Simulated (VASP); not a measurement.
# Rh (Im-3m) in VASP: single point with r2SCAN

Aim: the single point of Rh with r2SCAN.

All numbers are computed with VASP 6.6.1; they aren't measurements. Logs are shortened: lines on timing, memory, paths and dates and some standing lists are left out, and cuts for length are marked.

### 1 The cell of the first run

It takes space group Im-3m (No. 229, cubic). The conventional cell has a = 3.028 Å, b = 3.028 Å, c = 3.028 Å, α = 90.00°, β = 90.00°, γ = 90.00°. Rh (site symmetry m-3m) has 14 Rh at 2.62 to 3.03 Å within 3.5 Å.

This isn't the form of Rh at room conditions, which is fcc.

### 2 Single point, r2SCAN

POSCAR reads:

```
Rh
1.0
   -1.5141821750      1.5141821750      1.5141821750
    1.5141821750     -1.5141821750      1.5141821750
    1.5141821750      1.5141821750     -1.5141821750
Rh
1
Direct
    0.0000000000      0.0000000000      0.0000000000
```

INCAR.step1 reads:

```
ALGO = Normal
EDIFF = 1E-5
ENCUT = 550
GGA = PE
GGA_COMPAT = F
ISMEAR = 0
LASPH = T
LCHARG = F
LREAL = F
LWAVE = T
NBANDS = 14
NELM = 120
PREC = Accurate
SIGMA = 0.1
```

INCAR.step2 reads:

```
ALGO = Normal
EDIFF = 1E-6
ENCUT = 550
GGA_COMPAT = F
ISIF = 2
ISMEAR = 0
ISTART = 1
LASPH = T
LCHARG = T
LELF = T
LMIXTAU = T
LREAL = F
LVHAR = T
LWAVE = F
METAGGA = R2SCAN
NBANDS = 14
NELM = 120
PREC = Accurate
SIGMA = 0.1
```

KPOINTS reads:

```
k-points
0
Gamma
  20 20 20
```

Potentials or basis: VASP PAW PBE potentials, release 64 (Rh_pv).

Command:

```sh
cat potpaw_PBE.64/Rh_pv/POTCAR > POTCAR
cp INCAR.step1 INCAR
mpirun -np 1 vasp_std > vasp.out
cp INCAR.step2 INCAR
mpirun -np 1 vasp_std > vasp.out
```

OUTCAR:

```text
EDIFF = 1E-6
   ENCUT = 550
   ISIF = 2
   ISMEAR = 0
   ISTART = 1
   LASPH = T
   LREAL = F
   METAGGA = R2SCAN
   NELM = 120
   PREC = Accurate

 ion  position               nearest neighbor table
   1  0.000  0.000  0.000-

  LATTYP: Found a body centered cubic cell.
 ALAT       =     3.0283643500

  Lattice vectors:

 A1 = (  -1.5141821750,   1.5141821750,   1.5141821750)
 A2 = (   1.5141821750,  -1.5141821750,   1.5141821750)
 A3 = (   1.5141821750,   1.5141821750,  -1.5141821750)

Analysis of symmetry for initial positions (statically):
=====================================================================
 Subroutine PRICEL returns:
 Original cell was already a primitive cell.

 Routine SETGRP: Setting up the symmetry group for a
 body centered cubic supercell.

 Subroutine GETGRP returns: Found 48 space group operations
 (whereof 48 operations were pure point group operations)
 out of a pool of 48 trial point group operations.

The static configuration has the point symmetry O_h .

Analysis of symmetry for dynamics (positions and initial velocities):
=====================================================================
 Subroutine PRICEL returns:
 Original cell was already a primitive cell.

 Routine SETGRP: Setting up the symmetry group for a
 body centered cubic supercell.

 Subroutine GETGRP returns: Found 48 space group operations
 (whereof 48 operations were pure point group operations)
 out of a pool of 48 trial point group operations.

The dynamic configuration has the point symmetry O_h .

 Subroutine INISYM returns: Found 48 space group operations
 (whereof 48 operations are pure point group operations),
 and found     1 'primitive' translations

----------------------------------------------------------------------------------------

                                     Primitive cell

  volume of cell :      13.8866

  direct lattice vectors                    reciprocal lattice vectors
    -1.514182175  1.514182175  1.514182175     0.000000000  0.330211257  0.330211257
     1.514182175 -1.514182175  1.514182175     0.330211257  0.000000000  0.330211257
     1.514182175  1.514182175 -1.514182175     0.330211257  0.330211257  0.000000000

  length of vectors
     2.622640459  2.622640459  2.622640459     0.466989239  0.466989239  0.466989239

[... 83 lines left out ...]
   NFREE  =      0    steps in history (QN), initial steepest desc. (CG)
   ISIF   =      2    stress and relaxation
   ISYM   =      2    0-nonsym 1-usesym 2-fastsym
   POTIM  = 0.5000    time-step for ionic-motion
   TEBEG  =    0.0;   TEEND  =   0.0 temperature during run
   PSTRESS=    0.0 pullay stress
   NELECT =      15.0000    total number of electrons
   NUPDOWN=      -1.0000    fix difference up-down
   EMIN   =  10.00;   EMAX   =-10.00  energy-range for DOS
   EFERMI =   0.00;   METHOD = LEGACY
   ISMEAR =     0;   SIGMA  =   0.10  broadening in eV -4-tet -1-fermi 0-gaus
   EFERMI_NEDOS =   21; number of points for ismear=-14 and -15
   IALGO  =     38    algorithm
   IMIX   =      4    mixing-type and parameters
     AMIX     =   0.40;   BMIX     =  1.00
     AMIX_MAG =   1.60;   BMIX_MAG =  1.00
  volume/ion in A,a.u.               =      13.89        93.71
  Fermi-wavevector in a.u.,A,eV,Ry     =   1.679734  3.174237 38.388914  2.821506
  Thomas-Fermi vector in A             =   2.763593
   LORBIT       =      0    0 simple, 1 ext, 2 COOP (PROOUT), +10 PAW based schemes
   METAGGA = R2SCAN    functional components
   LHFCALC =     F    Hartree Fock is set to
   AEXX    =    0.0000 exact exchange contribution
   IVDW    =     0    specifies the selected vdW correction
   LEPSILON=     F    determine dielectric tensor
   LRPA    =     F    only Hartree local field effects (RPA)
 non-spin polarized calculation
 Gauss-broadening in eV      SIGMA  =   0.10
  energy-cutoff  :      550.00
  volume of cell :       13.89
 maximum number of plane-waves:       420
   NGX =  9   NGY =  9   NGZ =  9

 number of electron      14.9999993 magnetization

 Free energy of the ion-electron system (eV)
  ---------------------------------------------------
  ext. energy  EPLUGINS =         0.00000000
  ---------------------------------------------------
  free energy    TOTEN  =       -23.77078699 eV

  energy without entropy =      -23.75948003  energy(sigma->0) =      -23.76513351

 E-fermi :  11.3444     XC(G=0): -15.0878

 val. band max:       11.3385490148   @ k =   0.3500   0.2500   0.0500
 cond. band min:      11.3526431488   @ k =   0.3000   0.2500   0.0500
 fundamental gap:      0.0140941340
 Fermi energy:        11.3444406296

 k-point     1 :       0.0000    0.0000    0.0000
  band No.  band energies     occupation
      1     -36.0420      2.00000
      2     -36.0420      2.00000
      3     -36.0420      2.00000
      4       3.4825      2.00000
      5       8.3621      2.00000
      6       8.3621      2.00000
      7       8.3621      2.00000
      8      10.8618      2.00000
      9      10.8618      2.00000
     10      29.3160      0.00000
     11      30.7656      0.00000
     12      30.7656      0.00000
     13      30.7656      0.00000
     14      41.2501      0.00000
[... 377 lines left out ...]
      1     -36.5645      2.00000
      2     -36.2193      2.00000
      3     -36.0698      2.00000
      4       5.9135      2.00000
      5       7.3302      2.00000
      6       8.6410      2.00000
      7      10.3951      2.00000
      8      11.1777      1.98166
      9      11.8231      0.00000
     10      26.8352      0.00000
     11      28.6649      0.00000
     12      29.3162      0.00000
     13      33.0676      0.00000
     14      34.9503      0.00000

 [... further k-points ...]

------------------------ aborting loop because EDIFF is reached ----------------------------------------

  FORCE on cell =-STRESS in cart. coord.  units (eV):
  Direction    XX          YY          ZZ          XY          YZ          ZX
  --------------------------------------------------------------------------------------
  -------------------------------------------------------------------------------------
  Total        0.4710086      0.4710086      0.4710086      0.0000000      0.0000000      0.0000000
  in kB       54.3431800     54.3431800     54.3431800      0.0000000      0.0000000      0.0000000
  external PRESSURE =      54.3431800 kB  Pullay stress =       0.0000000 kB

 VOLUME and BASIS-vectors are now :
 -----------------------------------------------------------------------------
  energy-cutoff  :      550.00
  volume of cell :       13.89
      direct lattice vectors                 reciprocal lattice vectors
    -1.514182175  1.514182175  1.514182175     0.000000000  0.330211257  0.330211257
     1.514182175 -1.514182175  1.514182175     0.330211257  0.000000000  0.330211257
     1.514182175  1.514182175 -1.514182175     0.330211257  0.330211257  0.000000000

 POSITION                                       TOTAL-FORCE (eV/Angst)
 -----------------------------------------------------------------------------------
      0.00000      0.00000      0.00000         0.000000      0.000000      0.000000
 -----------------------------------------------------------------------------------
    total drift:                                0.000000     -0.000000      0.000000

  FREE ENERGIE OF THE ION-ELECTRON SYSTEM (eV)
  ---------------------------------------------------
  free  energy   TOTEN  =       -23.7707869934 eV

  energy  without entropy=      -23.7594800343  energy(sigma->0) =      -23.76513351
```

OSZICAR.step1:

```text
N       E                     dE             d eps       ncg     rms          rms(c)
DAV:   1     0.123548725346E+03    0.12355E+03   -0.90929E+03  7190   0.119E+03
DAV:   2    -0.570580676188E+01   -0.12925E+03   -0.12361E+03  7870   0.348E+02
DAV:   3    -0.729435034660E+01   -0.15885E+01   -0.15852E+01  8644   0.423E+01
DAV:   4    -0.730038517265E+01   -0.60348E-02   -0.60345E-02  8326   0.267E+00
DAV:   5    -0.730044016062E+01   -0.54988E-04   -0.54987E-04  8538   0.225E-01    0.103E+01
DAV:   6    -0.691192105605E+01    0.38852E+00   -0.68750E-01  7642   0.110E+01    0.406E+00
DAV:   7    -0.689704119908E+01    0.14880E-01   -0.17066E-02  8668   0.152E+00    0.189E+00
DAV:   8    -0.689424400145E+01    0.27972E-02   -0.35538E-03  7432   0.791E-01    0.177E-01
DAV:   9    -0.689413853395E+01    0.10547E-03   -0.11683E-04  8242   0.151E-01    0.136E-02
DAV:  10    -0.689413995314E+01   -0.14192E-05   -0.22910E-06  4700   0.191E-02
   1 F= -.68941400E+01 E0= -.68877590E+01  d E =-.127620E-01
```

It took 2.2 min on 1 thread of Intel Xeon (Emerald Rapids), shared host; peak memory 0.16 GiB.

Results:

| Quantity | Value |
| --- | --- |
| Free energy | -23.7708 eV |
| Pressure | 5.4 GPa |
| Band gap on the k mesh | zero (an odd number of electrons rules out a gap without spin polarisation) |

Caveat: the cell stands under pressure; an empty level that is flat over the whole mesh can mark a ghost state of the potentials, or a narrow d or f band; the PAW data sets were made with another functional, which shifts forces and pressure a little.
